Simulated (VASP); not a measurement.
# As (R-3m) in VASP: single point with PBEsol

Aim: the single point of As with PBEsol.

Everything below comes from runs of VASP 6.6.1. Logs are shortened: lines on timing, memory, paths and dates and some standing lists are left out, and cuts for length are marked.

## (1) The cell of the first run

Symmetry: R-3m, No. 166, trigonal system. Conventional cell: a = 3.898 Å, b = 3.898 Å, c = 10.329 Å, α = 90.00°, β = 90.00°, γ = 120.00°. As (site symmetry 3m) has 6 As at 2.62 to 3.07 Å within 3.5 Å.

## (2) Single point, PBEsol

Input file INCAR:

```
SYSTEM = As
  PREC = Accurate
  ENCUT = 500
  EDIFF = 1E-6
  ISMEAR = -1
  SIGMA = 0.0816
  LREAL = .FALSE.
  LASPH = .TRUE.
  NELM = 120
  ALGO = Normal
  ISIF = 2
  LWAVE = .FALSE.
  LCHARG = .FALSE.
  GGA = PS
  NBANDS = 12
  GGA_COMPAT = .FALSE.
```

Input file KPOINTS:

```
regular mesh
0
G
  8 8 8
  0 0 0
```

Input file POSCAR:

```
As
1.0
    1.9487904646     -1.1251346993      3.4428631540
    0.0000000000      2.2502693986      3.4428631540
   -1.9487904646     -1.1251346993      3.4428631540
As
2
Direct
    0.2320000000      0.2320000000      0.2320000000
    0.7680000000      0.7680000000      0.7680000000
```

Potentials or basis: VASP PAW PBE potentials, release 64 (As).

On the command line:

```sh
$ cat potpaw_PBE.64/As/POTCAR > POTCAR
$ mpirun -np 1 vasp_std > vasp.out
```

OUTCAR:

```text
SYSTEM = As
   PREC = Accurate
   ENCUT = 500
   EDIFF = 1E-6
   ISMEAR = -1
   LREAL = .FALSE.
   LASPH = .TRUE.
   NELM = 120
   ISIF = 2
   GGA = PS

 ion  position               nearest neighbor table
   1  0.232  0.232  0.232-   2 2.62   2 2.62   2 2.62
   2  0.768  0.768  0.768-   1 2.62   1 2.62   1 2.62

  LATTYP: Found a trigonal (rhomboedric) cell.
 ALAT       =     4.1130303990
 COS(alpha) =     0.5510102270

  Lattice vectors:

 A1 = (   1.9487904646,  -1.1251346993,   3.4428631540)
 A2 = (   0.0000000000,   2.2502693986,   3.4428631540)
 A3 = (  -1.9487904646,  -1.1251346993,   3.4428631540)

Analysis of symmetry for initial positions (statically):
=====================================================================
 Subroutine PRICEL returns:
 Original cell was already a primitive cell.

 Routine SETGRP: Setting up the symmetry group for a
 trigonal (rhombohedral) supercell.

 Subroutine GETGRP returns: Found 12 space group operations
 (whereof 12 operations were pure point group operations)
 out of a pool of 12 trial point group operations.

The static configuration has the point symmetry D_3d.

Analysis of symmetry for dynamics (positions and initial velocities):
=====================================================================
 Subroutine PRICEL returns:
 Original cell was already a primitive cell.

 Routine SETGRP: Setting up the symmetry group for a
 trigonal (rhombohedral) supercell.

 Subroutine GETGRP returns: Found 12 space group operations
 (whereof 12 operations were pure point group operations)
 out of a pool of 12 trial point group operations.

The dynamic configuration has the point symmetry D_3d.

 Subroutine INISYM returns: Found 12 space group operations
 (whereof 12 operations are pure point group operations),
 and found     1 'primitive' translations

----------------------------------------------------------------------------------------

                                     Primitive cell

  volume of cell :      45.2940

  direct lattice vectors                    reciprocal lattice vectors
     1.948790465 -1.125134699  3.442863154     0.256569400 -0.148130412  0.096818641
     0.000000000  2.250269399  3.442863154     0.000000000  0.296260824  0.096818641
    -1.948790465 -1.125134699  3.442863154    -0.256569400 -0.148130412  0.096818641

  length of vectors
     4.113030399  4.113030399  4.113030399     0.311679844  0.311679844  0.311679844

  position of ions in fractional coordinates (direct lattice)
     0.232000000  0.232000000  0.232000000
     0.768000000  0.768000000  0.768000000

  ion indices of the primitive-cell ions
   primitive index   ion index
                 1           1
                 2           2

----------------------------------------------------------------------------------------

 KPOINTS: regular mesh

Automatic generation of k-mesh.
 Grid dimensions read from file:
 generate k-points for:    8    8    8

 Generating k-lattice:

  Cartesian coordinates                     Fractional coordinates (reciprocal lattice)
     0.032071175 -0.018516302  0.012102330     0.125000000  0.000000000  0.000000000
     0.000000000  0.037032603  0.012102330     0.000000000  0.125000000  0.000000000
    -0.032071175 -0.018516302  0.012102330     0.000000000  0.000000000  0.125000000

  Length of vectors
     0.038959981  0.038959981  0.038959981

  Shift w.r.t. Gamma in fractional coordinates (k-lattice)
     0.000000000  0.000000000  0.000000000

 Subroutine IBZKPT returns following result:
 ===========================================

 Found     65 irreducible k-points:

 Following reciprocal coordinates:
            Coordinates               Weight
  0.000000  0.000000  0.000000      1.000000
  0.125000  0.000000  0.000000      6.000000
  0.250000  0.000000  0.000000      6.000000
  0.375000  0.000000  0.000000      6.000000
  0.500000  0.000000  0.000000      3.000000
  0.125000  0.125000  0.000000      6.000000
[... 16 lines left out ...]
  0.250000  0.125000  0.125000      6.000000
  0.375000  0.125000  0.125000      6.000000
 [... further k-points ...]
   k-points           NKPTS =     65   k-points in BZ     NKDIM =     65   number of bands    NBANDS=     12
   number of dos      NEDOS =    301   number of ions     NIONS =      2
   total plane-waves  NPLWV =  27000
   dimension x,y,z NGX =    30 NGY =   30 NGZ =   30
   dimension x,y,z NGXF=    60 NGYF=   60 NGZF=   60
   ions per type =               2
   NGX,Y,Z   is equivalent  to a cutoff of  12.13, 12.13, 12.13 a.u.
   NGXF,Y,Z  is equivalent  to a cutoff of  24.25, 24.25, 24.25 a.u.
 SYSTEM =  As
   PREC   = accura    normal or accurate (medium, high low for compatibility)
   ISTART =      0    job   : 0-new  1-cont  2-samecut
   ICHARG =      2    charge: 1-file 2-atom 10-const
   ISPIN  =      1    spin polarized calculation?
   LNONCOLLINEAR =      F non collinear calculations
   LSORBIT =      F    spin-orbit coupling
   LASPH  =      T    aspherical Exc in radial PAW
   ENCUT  =  500.0 eV  36.75 Ry    6.06 a.u.   7.50  7.50  7.50*2*pi/ulx,y,z
   NELM   =    120;   NELMIN=  2; NELMDL= -5     # of ELM steps
   EDIFF  = 0.1E-05   stopping-criterion for ELM
   LREAL  =      F    real-space projection
   EDIFFG = 0.1E-04   stopping-criterion for IOM
   NSW    =      0    number of steps for IOM
   IBRION =     -1    ionic relax: 0-MD 1-quasi-New 2-CG
   NFREE  =      0    steps in history (QN), initial steepest desc. (CG)
   ISIF   =      2    stress and relaxation
   ISYM   =      2    0-nonsym 1-usesym 2-fastsym
   POTIM  = 0.5000    time-step for ionic-motion
   TEBEG  =    0.0;   TEEND  =   0.0 temperature during run
   PSTRESS=    0.0 pullay stress
   NELECT =      10.0000    total number of electrons
   NUPDOWN=      -1.0000    fix difference up-down
   EMIN   =  10.00;   EMAX   =-10.00  energy-range for DOS
   EFERMI =   0.00;   METHOD = LEGACY
   ISMEAR =    -1;   SIGMA  =   0.08  broadening in eV -4-tet -1-fermi 0-gaus
   EFERMI_NEDOS =   21; number of points for ismear=-14 and -15
   IALGO  =     38    algorithm
   IMIX   =      4    mixing-type and parameters
     AMIX     =   0.40;   BMIX     =  1.00
     AMIX_MAG =   1.60;   BMIX_MAG =  1.00
  volume/ion in A,a.u.               =      22.65       152.83
  Fermi-wavevector in a.u.,A,eV,Ry     =   0.989452  1.869793 13.320304  0.979015
  Thomas-Fermi vector in A             =   2.121051
   LORBIT       =      0    0 simple, 1 ext, 2 COOP (PROOUT), +10 PAW based schemes
   GGA     = PS    functional components
   LHFCALC =     F    Hartree Fock is set to
   AEXX    =    0.0000 exact exchange contribution
   IVDW    =     0    specifies the selected vdW correction
   LEPSILON=     F    determine dielectric tensor
   LRPA    =     F    only Hartree local field effects (RPA)
 non-spin polarized calculation
  energy-cutoff  :      500.00
  volume of cell :       45.29
 maximum number of plane-waves:      1177
 NGX is ok and might be reduce to    30

 number of electron      10.0000001 magnetization

 Free energy of the ion-electron system (eV)
  ---------------------------------------------------
  ext. energy  EPLUGINS =         0.00000000
  ---------------------------------------------------
  free energy    TOTEN  =       -10.14773491 eV

  energy without entropy =      -10.14301221  energy(sigma->0) =      -10.14537356

 E-fermi :   4.7309     XC(G=0):  -9.9321

 val. band max:        4.7032734001   @ k =   0.3750   0.1250   0.1250
 cond. band min:       4.8445486047   @ k =   0.3750   0.1250   0.1250
 fundamental gap:      0.1412752046
 Fermi energy:         4.7308551629

 k-point     1 :       0.0000    0.0000    0.0000
  band No.  band energies     occupation
      1      -9.6545      2.00000
      2      -1.3188      2.00000
      3       2.5560      2.00000
      4       2.8628      2.00000
      5       2.8628      2.00000
      6       6.9658      0.00000
      7       7.7270      0.00000
      8       7.7270      0.00000
      9      11.1394      0.00000
     10      11.1394      0.00000
     11      11.3235      0.00000
     12      13.1137      0.00000

 k-point     2 :       0.1250    0.0000    0.0000
  band No.  band energies     occupation
      1      -9.4605      2.00000
      2      -1.9567      2.00000
      3       2.5838      2.00000
      4       2.7932      2.00000
      5       2.9832      2.00000
      6       6.8899      0.00000
      7       7.2472      0.00000
      8       7.3427      0.00000
      9      10.4957      0.00000
     10      11.0205      0.00000
     11      11.2387      0.00000
     12      14.2796      0.00000

 k-point     3 :       0.2500    0.0000    0.0000
  band No.  band energies     occupation
      1      -8.8859      2.00000
      2      -3.3918      2.00000
      3       2.5230      2.00000
      4       2.6569      2.00000
      5       3.3701      2.00000
      6       6.0622      0.00000
      7       6.3554      0.00000
      8       6.4985      0.00000
      9      10.8433      0.00000
     10      11.5382      0.00000
     11      12.2575      0.00000
     12      16.3475      0.00000
[... 286 lines left out ...]
 k-point    23 :       0.2500    0.1250    0.1250
  band No.  band energies     occupation
      1      -9.2091      2.00000
      2      -2.7441      2.00000
      3       1.7548      2.00000
      4       3.1545      2.00000
      5       3.9501      1.99986
      6       6.0144      0.00000
      7       6.2329      0.00000
      8       8.0125      0.00000
      9      10.7124      0.00000
     10      11.3507      0.00000
     11      12.2639      0.00000
     12      13.7518      0.00000

 k-point    24 :       0.3750    0.1250    0.1250
  band No.  band energies     occupation
      1      -8.5483      2.00000
      2      -3.9634      2.00000
      3       1.0547      2.00000
      4       2.9934      2.00000
      5       4.7033      1.16741
      6       4.8445      0.39776
      7       5.6889      0.00002
      8       8.0714      0.00000
      9      10.9077      0.00000
     10      12.2640      0.00000
     11      13.5838      0.00000
     12      15.4121      0.00000

 [... further k-points ...]

------------------------ aborting loop because EDIFF is reached ----------------------------------------

  FORCE on cell =-STRESS in cart. coord.  units (eV):
  Direction    XX          YY          ZZ          XY          YZ          ZX
  --------------------------------------------------------------------------------------
  -------------------------------------------------------------------------------------
  Total       -1.8311059     -1.8311059     -1.5242648      0.0000000      0.0000000      0.0000000
  in kB      -64.7714131    -64.7714131    -53.9175734      0.0000000      0.0000000      0.0000000
  external PRESSURE =     -61.1534666 kB  Pullay stress =       0.0000000 kB

 VOLUME and BASIS-vectors are now :
 -----------------------------------------------------------------------------
  energy-cutoff  :      500.00
  volume of cell :       45.29
      direct lattice vectors                 reciprocal lattice vectors
     1.948790465 -1.125134699  3.442863154     0.256569400 -0.148130412  0.096818641
     0.000000000  2.250269399  3.442863154     0.000000000  0.296260824  0.096818641
    -1.948790465 -1.125134699  3.442863154    -0.256569400 -0.148130412  0.096818641

 POSITION                                       TOTAL-FORCE (eV/Angst)
 -----------------------------------------------------------------------------------
      0.00000      0.00000      2.39623         0.000000      0.000000     -0.629967
      0.00000      0.00000      7.93236         0.000000      0.000000      0.629967
 -----------------------------------------------------------------------------------
    total drift:                                0.000000      0.000000     -0.000000

  FREE ENERGIE OF THE ION-ELECTRON SYSTEM (eV)
  ---------------------------------------------------
  free  energy   TOTEN  =       -10.1477349117 eV

  energy  without entropy=      -10.1430122084  energy(sigma->0) =      -10.14537356
```

It took 35 s on 1 thread of AMD EPYC (Zen 3), shared host; peak memory 0.15 GiB.

What came out:

| Property | Result |
| --- | --- |
| Free energy | -10.1477 eV |
| Pressure | -6.1 GPa |
| Largest force | 0.630 eV/Å |
| Band gap on the k mesh | zero (bands 5 and 6 overlap by 0.32 eV) |

Forces in eV/Å, atoms in the order of the input:
```
As   0.000  0.000 -0.630
As   0.000  0.000  0.630
```

Caveat: the cell stands under tension; the PAW data sets were made with another functional, which shifts forces and pressure a little.

The gap in the log of VASP goes by the Fermi energy; the results here count the filled bands.